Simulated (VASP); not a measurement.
S:

```
CELL_PARAMETERS angstrom
1.63850 0.94599 0.86133
-1.63850 0.94599 0.86133
0.00000 -1.89198 0.86133
ATOMIC_POSITIONS crystal
S 0.00000 0.00000 0.00000
```

| Property | Result |
| --- | --- |
| Program | VASP 6.6.1 |
| Task | relaxation of cell and atoms |
| Functional | PBEsol |
| Potentials or basis | VASP PAW PBE potentials, release 64 (S) |
| Cutoff | 500 eV |
| k mesh | 13 × 13 × 13 |
| Occupations | fermi-dirac, width 0.02 eV |
| Spin | no spin polarisation |

At the start: pressure 205.3 GPa; volume 8.01 Å³/atom.

Problem. Where does the relaxation end?

Solution. Over 16 steps the energy falls by 2953.7 meV/atom and the volume is 16.04 Å³/atom (+100.2 %); space group R-3m (No. 166, to 0.1 Å) before and after.

The path:
| step | energy change (eV) | largest force (eV/Å) | pressure (GPa) | volume (Å³) |
| --- | --- | --- | --- | --- |
| 1 | 0.0000 | 0.0000 | 205.33 | 8.01 |
| 2 | -1.6715 | 0.0000 | -18.75 | 26.78 |
| 3 | -2.7849 | 0.0000 | -2.81 | 15.43 |
| 4 | -2.7886 | 0.0000 | -1.23 | 15.18 |
| 5 | -2.7896 | 0.0000 | 0.37 | 14.94 |
| 6 | -2.8950 | 0.0000 | 0.55 | 15.16 |
| 7 | -2.9403 | 0.0000 | 3.13 | 15.32 |
| 8 | -2.9433 | 0.0000 | 3.55 | 15.34 |
| 9 | -2.9439 | 0.0000 | 4.58 | 15.35 |
| 10 | -2.9302 | 0.0000 | 6.33 | 15.31 |
| 11 | -2.9423 | 0.0000 | 5.25 | 15.35 |
| 12 | -2.9362 | 0.0000 | -5.24 | 17.02 |
| 13 | -2.9530 | 0.0000 | 0.08 | 16.07 |
| 14 | -2.9530 | 0.0000 | 0.18 | 16.06 |
| 15 | -2.9533 | 0.0000 | 0.12 | 16.05 |
| 16 | -2.9537 | 0.0000 | 0.02 | 16.04 |

Final structure:
```
CELL_PARAMETERS angstrom
1.87204 1.08082 1.32090
-1.87204 1.08082 1.32090
0.00000 -2.16164 1.32090
ATOMIC_POSITIONS crystal
S 0.00000 0.00000 0.00000
```

Caveat: the volume moved by over 15 % at a fixed basis, so the end points are rough; the PAW data sets were made with another functional, which shifts forces and pressure a little.

Run time: the PBEsol cell relaxation behind this took 64 s on one MPI rank of Intel Xeon 8481C. Command: `mpirun -np 1 vasp_std > vasp.out`. The host was shared with other jobs, which can slow a run.
